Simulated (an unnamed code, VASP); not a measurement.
## HfSc in VASP and in the unnamed code

File INCAR:

```
  ALGO = Normal
  EDIFF = 1E-6
  ENCUT = 520
  ISIF = 2
  ISMEAR = 1
  LASPH = True
  LCHARG = False
  LREAL = False
  LWAVE = False
  NBANDS = 18
  NELM = 60
  PREC = Accurate
  SIGMA = 0.05
```

Contents of KPOINTS:

```
k-points
0
Gamma
  6 6 4
```

File POSCAR:

```
HfSc
1.0
    3.2664100000      0.0203800000      0.0480100000
   -1.6155500000      2.7434600000     -0.0331300000
    0.0756300000     -0.0166000000      5.1212800000
Hf Sc
1 1
Direct
    0.6804500000      0.3358500000      0.5488700000
    0.3435200000      0.6488300000      0.9811900000
```

Input for the unnamed code:

```yaml
crystal:
  lattice:
    - [3.26641, 0.02038, 0.04801]
    - [-1.61555, 2.74346, -0.03313]
    - [0.07563, -0.0166, 5.12128]
  atoms:
    - { symbol: Hf, position: [0.68045, 0.33585, 0.54887] }
    - { symbol: Sc, position: [0.34352, 0.64883, 0.98119] }
basis:
  ecutwfc: 435.382179935808
kpoints:
  mp_grid:
    grid: [6, 6, 4]
hamiltonian:
  xc: lda
  pseudopotentials:
    kind: paw
scf:
  occupations:
    method: methfessel_paxton
    width: 0.05
output:
  write_density: true
  forces: true
```

Alike in both runs: task single point; functional LDA; k mesh 6 × 6 × 4; occupations methfessel-paxton of order 1, width 0.05 eV; no spin polarisation.

```csv
,VASP,unnamed code
version,VASP 6.6.1,unnamed code
potentials or method,"VASP PAW LDA potentials, release 64 (Hf_pv, Sc_sv), cutoff 520 eV","plane waves, PAW"
valence electrons in the cell,21,37
```

VASP gave:

| Property | Result |
| --- | --- |
| rms of the force components (eV/Å) | 0.849 |

Q: Which values does the unnamed code return?

A: rms of the force components (eV/Å): 0.850.

LDA's correlation is that of Perdew and Zunger in VASP and of Perdew and Wang (1992) in the unnamed code. Atom by atom the forces differ by 0.001 eV/Å (rms over components). VASP's potentials hold 21 valence electrons a cell and the unnamed code's 37, so a difference there can come from the potentials and not from the codes.

The k mesh is coarse, so the values compare programs but aren't converged. Neither program's run includes spin-orbit coupling.
